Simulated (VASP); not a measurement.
# Ge (Fd-3m) in VASP: single point with PBE

Aim: the single point of Ge with PBE.

All numbers are computed with VASP 6.6.1; they aren't measurements. Logs are shortened: lines on timing, memory, paths and dates and some standing lists are left out, and cuts for length are marked.

**1. The cell of the first run**

Symmetry: Fd-3m, No. 227, cubic system. The conventional cell has a = 5.762 Å, b = 5.762 Å, c = 5.762 Å, α = 90.00°, β = 90.00°, γ = 90.00°. Ge (site symmetry -43m) has 4 Ge at 2.49 Å within 3.3 Å.

**2. Single point, PBE**

File INCAR:

```
SYSTEM = Ge
PREC = Accurate
ENCUT = 500
EDIFF = 1E-6
ISMEAR = 0
SIGMA = 0.1
LREAL = .FALSE.
LASPH = .TRUE.
NELM = 120
ALGO = Normal
ISIF = 2
LWAVE = .FALSE.
LCHARG = .TRUE.
GGA = PE
LELF = .TRUE.
LVHAR = .TRUE.
NBANDS = 21
GGA_COMPAT = .FALSE.
```

File KPOINTS:

```
regular mesh
0
G
  12 12 12
  0 0 0
```

File POSCAR:

```
Ge
1.0
    0.0000000000      2.8807770172      2.8807770172
    2.8807770172      0.0000000000      2.8807770172
    2.8807770172      2.8807770172      0.0000000000
Ge
2
Direct
    0.0000000000      0.0000000000      0.0000000000
    0.2500000000      0.2500000000      0.2500000000
```

Potentials or basis: VASP PAW PBE potentials, release 64 (Ge_d).

Run with:

```bash
> cat potpaw_PBE.64/Ge_d/POTCAR > POTCAR
> mpirun -np 1 vasp_std > vasp.out
```

OUTCAR:

```text
SYSTEM = Ge
   PREC = Accurate
   ENCUT = 500
   EDIFF = 1E-6
   ISMEAR = 0
   LREAL = .FALSE.
   LASPH = .TRUE.
   NELM = 120
   ISIF = 2
   GGA = PE

 ion  position               nearest neighbor table
   1  0.000  0.000  0.000-   2 2.49   2 2.49   2 2.49   2 2.49
   2  0.250  0.250  0.250-   1 2.49   1 2.49   1 2.49   1 2.49

  LATTYP: Found a face centered cubic cell.
 ALAT       =     5.7615540344

  Lattice vectors:

 A1 = (   0.0000000000,   2.8807770172,   2.8807770172)
 A2 = (   2.8807770172,   0.0000000000,   2.8807770172)
 A3 = (   2.8807770172,   2.8807770172,   0.0000000000)

Analysis of symmetry for initial positions (statically):
=====================================================================
 Subroutine PRICEL returns:
 Original cell was already a primitive cell.

 Routine SETGRP: Setting up the symmetry group for a
 face centered cubic supercell.

 Subroutine GETGRP returns: Found 48 space group operations
 (whereof 24 operations were pure point group operations)
 out of a pool of 48 trial point group operations.

The static configuration has the point symmetry T_d .
 The point group associated with its full space group is O_h .

Analysis of symmetry for dynamics (positions and initial velocities):
=====================================================================
 Subroutine PRICEL returns:
 Original cell was already a primitive cell.

 Routine SETGRP: Setting up the symmetry group for a
 face centered cubic supercell.

 Subroutine GETGRP returns: Found 48 space group operations
 (whereof 24 operations were pure point group operations)
 out of a pool of 48 trial point group operations.

The dynamic configuration has the point symmetry T_d .
 The point group associated with its full space group is O_h .

 Subroutine INISYM returns: Found 48 space group operations
 (whereof 24 operations are pure point group operations),
 and found     1 'primitive' translations

----------------------------------------------------------------------------------------

                                     Primitive cell

  volume of cell :      47.8144

  direct lattice vectors                    reciprocal lattice vectors
     0.000000000  2.880777017  2.880777017    -0.173564284  0.173564284  0.173564284
     2.880777017  0.000000000  2.880777017     0.173564284 -0.173564284  0.173564284
     2.880777017  2.880777017  0.000000000     0.173564284  0.173564284 -0.173564284

  length of vectors
     4.074033928  4.074033928  4.074033928     0.300622158  0.300622158  0.300622158
[... 74 lines left out ...]
   ICHARG =      2    charge: 1-file 2-atom 10-const
   ISPIN  =      1    spin polarized calculation?
   LNONCOLLINEAR =      F non collinear calculations
   LSORBIT =      F    spin-orbit coupling
   LASPH  =      T    aspherical Exc in radial PAW
   ENCUT  =  500.0 eV  36.75 Ry    6.06 a.u.   7.43  7.43  7.43*2*pi/ulx,y,z
   NELM   =    120;   NELMIN=  2; NELMDL= -5     # of ELM steps
   EDIFF  = 0.1E-05   stopping-criterion for ELM
   LREAL  =      F    real-space projection
   EDIFFG = 0.1E-04   stopping-criterion for IOM
   NSW    =      0    number of steps for IOM
   IBRION =     -1    ionic relax: 0-MD 1-quasi-New 2-CG
   NFREE  =      0    steps in history (QN), initial steepest desc. (CG)
   ISIF   =      2    stress and relaxation
   ISYM   =      2    0-nonsym 1-usesym 2-fastsym
   POTIM  = 0.5000    time-step for ionic-motion
   TEBEG  =    0.0;   TEEND  =   0.0 temperature during run
   PSTRESS=    0.0 pullay stress
   NELECT =      28.0000    total number of electrons
   NUPDOWN=      -1.0000    fix difference up-down
   EMIN   =  10.00;   EMAX   =-10.00  energy-range for DOS
   EFERMI =   0.00;   METHOD = LEGACY
   ISMEAR =     0;   SIGMA  =   0.10  broadening in eV -4-tet -1-fermi 0-gaus
   EFERMI_NEDOS =   21; number of points for ismear=-14 and -15
   IALGO  =     38    algorithm
   IMIX   =      4    mixing-type and parameters
     AMIX     =   0.40;   BMIX     =  1.00
     AMIX_MAG =   1.60;   BMIX_MAG =  1.00
  volume/ion in A,a.u.               =      23.91       161.33
  Fermi-wavevector in a.u.,A,eV,Ry     =   1.369645  2.588253 25.523524  1.875926
  Thomas-Fermi vector in A             =   2.495501
   LORBIT       =      0    0 simple, 1 ext, 2 COOP (PROOUT), +10 PAW based schemes
   GGA     = PE    functional components
   LHFCALC =     F    Hartree Fock is set to
   AEXX    =    0.0000 exact exchange contribution
   IVDW    =     0    specifies the selected vdW correction
   LEPSILON=     F    determine dielectric tensor
   LRPA    =     F    only Hartree local field effects (RPA)
 non-spin polarized calculation
 Gauss-broadening in eV      SIGMA  =   0.10
  energy-cutoff  :      500.00
  volume of cell :       47.81
 maximum number of plane-waves:      1243
 NGX is ok and might be reduce to    30

 number of electron      27.9999979 magnetization

 Free energy of the ion-electron system (eV)
  ---------------------------------------------------
  ext. energy  EPLUGINS =         0.00000000
  ---------------------------------------------------
  free energy    TOTEN  =        -9.03577301 eV

  energy without entropy =       -9.03532753  energy(sigma->0) =       -9.03555027

 E-fermi :   4.4544     XC(G=0):  -9.6690

 val. band max:        4.3209615138   @ k =   0.0833   0.0000   0.0000
 cond. band min:       4.4752799946   @ k =   0.0000   0.0000   0.0000
 fundamental gap:      0.1543184808
 Fermi energy:         4.4544218961

 k-point     1 :       0.0000    0.0000    0.0000
  band No.  band energies     occupation
      1     -20.2709      2.00000
      2     -20.2709      2.00000
      3     -20.2709      2.00000
      4     -20.2388      2.00000
      5     -20.2388      2.00000
      6     -20.0559      2.00000
[... 565 lines left out ...]
     20      13.9710      0.00000
     21      14.5845      0.00000

 [... further k-points ...]
[... 5 lines left out ...]
  --------------------------------------------------------------------------------------
  -------------------------------------------------------------------------------------
  Total       -0.0350896     -0.0350896     -0.0350896      0.0000000      0.0000000      0.0000000
  in kB       -1.1757904     -1.1757904     -1.1757904      0.0000000      0.0000000      0.0000000
  external PRESSURE =      -1.1757904 kB  Pullay stress =       0.0000000 kB

 VOLUME and BASIS-vectors are now :
 -----------------------------------------------------------------------------
  energy-cutoff  :      500.00
  volume of cell :       47.81
      direct lattice vectors                 reciprocal lattice vectors
     0.000000000  2.880777017  2.880777017    -0.173564284  0.173564284  0.173564284
     2.880777017  0.000000000  2.880777017     0.173564284 -0.173564284  0.173564284
     2.880777017  2.880777017  0.000000000     0.173564284  0.173564284 -0.173564284

 POSITION                                       TOTAL-FORCE (eV/Angst)
 -----------------------------------------------------------------------------------
      0.00000      0.00000      0.00000         0.000000      0.000000      0.000000
      1.44039      1.44039      1.44039        -0.000000     -0.000000     -0.000000
 -----------------------------------------------------------------------------------
    total drift:                                0.000000      0.000000      0.000000

  FREE ENERGIE OF THE ION-ELECTRON SYSTEM (eV)
  ---------------------------------------------------
  free  energy   TOTEN  =        -9.0357730089 eV

  energy  without entropy=       -9.0353275306  energy(sigma->0) =       -9.03555027
```

OSZICAR:

```text
N       E                     dE             d eps       ncg     rms          rms(c)
DAV:   1     0.188336671244E+03    0.18834E+03   -0.14152E+04  3311   0.348E+03
DAV:   2     0.186765208805E+02   -0.16966E+03   -0.16469E+03  3029   0.617E+02
DAV:   3    -0.817218378513E+01   -0.26849E+02   -0.26664E+02  3479   0.142E+02
DAV:   4    -0.909137324157E+01   -0.91919E+00   -0.91830E+00  3424   0.307E+01
DAV:   5    -0.910680033362E+01   -0.15427E-01   -0.15427E-01  3427   0.442E+00    0.297E+00
DAV:   6    -0.905932958495E+01    0.47471E-01   -0.19269E-02  3705   0.148E+00    0.176E+00
DAV:   7    -0.903395492772E+01    0.25375E-01   -0.41256E-02  3228   0.193E+00    0.144E-01
DAV:   8    -0.903557823062E+01   -0.16233E-02   -0.57271E-03  3409   0.978E-01    0.408E-02
DAV:   9    -0.903574117485E+01   -0.16294E-03   -0.24579E-04  3423   0.222E-01    0.154E-02
DAV:  10    -0.903577082981E+01   -0.29655E-04   -0.50602E-05  3920   0.665E-02    0.569E-03
DAV:  11    -0.903577307887E+01   -0.22491E-05   -0.71180E-06  3777   0.440E-02    0.166E-03
DAV:  12    -0.903577300889E+01    0.69974E-07   -0.44044E-07  2137   0.137E-02
   1 F= -.90357730E+01 E0= -.90355503E+01  d E =-.445478E-03
```

Wall time 64 s (1 thread of Intel Xeon 8481C, shared host); peak memory 0.2 GiB.

Results:

| Quantity | Value |
| --- | --- |
| Free energy | -9.0358 eV |
| Pressure | -0.1 GPa |
| Band gap on the k mesh | zero (filled and empty bands touch) |

Caveat: semilocal functionals underestimate gaps, and a narrow one can read as zero.

The gap in the log of VASP goes by the Fermi energy; the results here count the filled bands.